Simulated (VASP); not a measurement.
A run of VASP 6.6.1 is set up as follows.

Contents of INCAR:

```
SYSTEM = V
PREC = Accurate
ENCUT = 600
EDIFF = 1E-8
ISMEAR = -1
SIGMA = 0.05
LREAL = .FALSE.
LASPH = .TRUE.
NELM = 150
ALGO = Fast
ISIF = 3
LWAVE = .FALSE.
LCHARG = .FALSE.
ISPIN = 2
MAGMOM = 2
LORBIT = 11
LMAXMIX = 4
GGA = PE
IBRION = 6
NFREE = 2
POTIM = 0.015
NSW = 1
```

KPOINTS

```
Automatic mesh
0
G
  9 9 9
  0 0 0
```

The input POSCAR:

```
V
1.0
   -1.5143500000      1.5143500000      1.5143500000
    1.5143500000     -1.5143500000      1.5143500000
    1.5143500000      1.5143500000     -1.5143500000
V
1
Direct
    0.0000000000      0.0000000000      0.0000000000
```

Potentials or basis: VASP PAW PBE potentials, release 64 (V_sv).

Run with:

```sh
$ cat potpaw_PBE.64/V_sv/POTCAR > POTCAR
$ mpirun -np 1 vasp_std > vasp.out
```

**Question.** Predict the elastic constants C11, C12, C44.

**Answer.** 172, 143, -55 GPa.

**Question.** Estimate the Voigt bulk modulus.

**Answer.** 152 GPa.

**Question.** What does it give for the net moment?

**Answer.** 0.00 μB per cell.

Clamped-ion elastic tensor (GPa):
```
172 143 143   0   0   0
143 172 143   0   0   0
143 143 172   0   0   0
  0   0   0 -55   0   0
  0   0   0   0 -55   0
  0   0   0   0   0 -55
```

Pressure term: the cell is under a tension of 5.3 GPa (a pressure of −5.3 GPa), the mean of the first three numbers on the first "in kB" line of OUTCAR. VASP's IBRION = 6 tables leave the pressure out of the nine constants of the upper-left block (C11, C12, …, C33). This is a convention, and it matters only for a stressed cell: the moduli and the test of stability need the slopes of stress against strain, which include it. So 5.3 GPa was taken from those nine, and the others, such as C44, are unchanged. That makes C11 172 GPa in place of 177, and the Voigt bulk modulus 152 GPa in place of 158.

Caveat: the cell is under stress, which shifts elastic constants; the elastic tensor has a negative eigenvalue, so either the cell is unstable as it stands or the mesh is too thin; the moments typed at the start vanished in this run.

Cost: the PBE elastic-constant run behind this took 16 min of wall time on one MPI rank of Intel Xeon 8259CL. The host was shared with other jobs.
